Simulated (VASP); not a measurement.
**Al: single point with PBEsol**

The system is Al.

```
Al
1.0
     2.85013    0.00000    0.00000
    -1.42506    2.46828    0.00000
     0.00000    0.00000    4.63661
Al
2
Cartesian
  0.0000 1.6455 1.1592
  1.4251 0.8228 3.4775
```

This isn't the form of Al at room conditions, which is fcc.

* Program: VASP 6.6.1
* Task: single point
* Functional: PBEsol
* Potentials or basis: VASP PAW PBE potentials, release 64 (Al)
* Cutoff: 500 eV
* k mesh: 17 × 17 × 9
* Occupations: fermi-dirac, width 0.05 eV
* Spin: no spin polarisation
* Dipole correction: no
* Further INCAR settings: ALGO = Normal; EDIFF = 1e-06; NBANDS = 10

```json
{"Pressure": "0.1 GPa", "Band gap on the k mesh": "zero (bands 3 and 4 overlap by 6.40 eV)"}
```

Levels at points of the mesh, in eV from the Fermi level:
```
           k point  band 1  band 2  band 3  band 4  band 5  band 6
(0.00, 0.00, 0.00)  -11.23   -4.63   -4.36   10.57   10.57   10.96
```

It took 15 s on 1 thread of Intel Xeon 8481C, with other jobs on the host, peak memory 0.17 GiB.

Caveat: the PAW data sets were made with another functional, which shifts forces and pressure a little.
